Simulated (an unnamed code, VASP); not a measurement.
## VO2 in VASP and in the unnamed code

Contents of INCAR:

```
PREC = Accurate
ENCUT = 600
EDIFF = 1E-6
ISMEAR = -1
SIGMA = 0.05
LREAL = F
LASPH = T
NELM = 200
ALGO = Normal
ISIF = 2
LWAVE = F
LCHARG = T
ISPIN = 2
MAGMOM = 2 2 0 0 0 0
LORBIT = 11
LMAXMIX = 4
GGA = PS
LELF = T
LVHAR = T
NBANDS = 38
GGA_COMPAT = F
```

KPOINTS

```
Automatic mesh
0
Gamma
  6 6 9
```

The input POSCAR:

```
VO2
1.0
    4.4462864423      0.0000000000      0.0000000000
    0.0000000000      4.4462864423      0.0000000000
    0.0000000000      0.0000000000      3.0033037399
V O
2 4
Direct
    0.5000000000      0.5000000000      0.5000000000
    0.0000000000      0.0000000000      0.0000000000
    0.2003580000      0.7996420000      0.5000000000
    0.7996420000      0.2003580000      0.5000000000
    0.7003580000      0.7003580000      0.0000000000
    0.2996420000      0.2996420000      0.0000000000
```

The input input.yaml:

```yaml
crystal:
  lattice:
    - [4.4462864423, 0.0, 0.0]
    - [0.0, 4.4462864423, 0.0]
    - [0.0, 0.0, 3.0033037399]
  atoms:
    - { symbol: V, position: [0.5, 0.5, 0.5], spin: 2.0 }
    - { symbol: V, position: [0.0, 0.0, 0.0], spin: 2.0 }
    - { symbol: O, position: [0.200358, 0.799642, 0.5] }
    - { symbol: O, position: [0.799642, 0.200358, 0.5] }
    - { symbol: O, position: [0.700358, 0.700358, 0.0] }
    - { symbol: O, position: [0.299642, 0.299642, 0.0] }
hamiltonian:
  xc: pbesol
  pseudopotentials: { kind: paw }
magnetization:
  spin_polarized: true
kpoints:
  mp_grid: { grid: [6, 6, 9] }
scf:
  occupations: { method: fermi_dirac, width: 0.05 }
output:
  forces: true
  stress: true
  eigenvalues: true
```

Alike in both runs: task single point; functional PBEsol; k mesh 6 × 6 × 9; occupations fermi-dirac, width 0.05 eV; collinear spin.

```csv
,VASP,unnamed code
version,VASP 6.6.1,unnamed code
potentials or method,"VASP PAW PBE potentials, release 64 (V_sv, O)",unnamed-code PAW
plane-wave cutoff (eV),600,420
valence electrons in the cell,50,50
```

|  | VASP | unnamed code | unnamed code less VASP |
| --- | --- | --- | --- |
| gap on the k mesh at the Fermi level (eV) | none | none | - |
| pressure (GPa) | -7.5 | -7.9 | -0.37 |
| traceless stress, the component that is largest in VASP (GPa) | -13.62 | -13.78 | -0.158 |
| rms of the force components (eV/Å) | 0.126 | 0.126 | -0.0003 |
| net moment per atom (μB) | 0.33 | 0.33 | 0.000 |
| size of the moment on the site where the two differ most (μB) | 1.06 | 0.82 | -0.232 |

VASP's potentials were made for PBE, not for PBEsol. Site moments also hang on the region over which each program counts them. Atom by atom the forces differ by 0.000 eV/Å (rms over components). A gap of «none» marks a metal or a gap that the smearing closes. The functional is the same, so the differences come from potentials, cutoffs and numerics.

Cost of the runs:

- unnamed code: 4.3 s of wall time on 2 threads of an Intel Xeon Platinum 8581C (Emerald Rapids), started by `dft run input.yaml --threads 2 --pin off --max-ram 5120MiB --backend cpu --events-out ev --progress --plain --runs-dir out`.

Each run was timed once on a shared host, so it is rough. A run may also have computed things that aren't shown. The unnamed code was a development build. These times show the scale of the cost.
